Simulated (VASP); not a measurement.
The system is ZrB2.

```
CELL_PARAMETERS angstrom
3.17133 0.00000 0.00000
-1.58567 2.74645 0.00000
0.00000 0.00000 3.54198
ATOMIC_POSITIONS crystal
Zr 0.00000 0.00000 0.00000
B 0.33333 0.66667 0.50000
B 0.66667 0.33333 0.50000
```

* Program: VASP 6.6.1
* Task: relaxation of cell and atoms
* Functional: PBE
* Dispersion: D3(BJ)
* Potentials or basis: VASP PAW PBE potentials, release 64 (Zr_sv, B)
* Cutoff: 600 eV
* k mesh: 18 × 18 × 12
* Occupations: gaussian, width 0.1 eV
* Spin: no spin polarisation

At the start: pressure -6.1 GPa; volume 10.28 Å³/atom.

**Question.** How do energy, volume and symmetry change on relaxing?

**Answer.** Over 8 steps the energy falls by 5.0 meV/atom and the volume is 10.02 Å³/atom (-2.5 %); space group P6/mmm (No. 191, to 0.1 Å) before and after.

Step by step:
```
step  energy change (eV)  largest force (eV/Å)  pressure (GPa)  volume (Å³)
   1              0.0000                0.0000           -6.07        30.85
   2              0.0089                0.0000            8.40        29.14
   3             -0.0150                0.0000           -0.04        30.08
   4             -0.0150                0.0000            0.08        30.07
   5             -0.0150                0.0000           -0.10        30.09
   6             -0.0150                0.0000           -0.06        30.08
   7             -0.0150                0.0000           -0.07        30.08
   8             -0.0150                0.0000            0.04        30.07
```

Final structure:
```yaml
crystal:
  lattice:
    - [3.14497, 0.00000, 0.00000]
    - [-1.57249, 2.72362, 0.00000]
    - [0.00000, 0.00000, 3.51056]
  atoms:
    - { symbol: Zr, position: [0.00000, 0.00000, 0.00000] }
    - { symbol: B, position: [0.33333, 0.66667, 0.50000] }
    - { symbol: B, position: [0.66667, 0.33333, 0.50000] }
```

The PBE+D3(BJ) cell relaxation behind this (3 atoms in its input) took 17 min of wall time on one MPI rank of virtual AMD Turin. The command was `mpirun -np 1 vasp_std > vasp.out`. The host was shared with other jobs, which can slow a run.
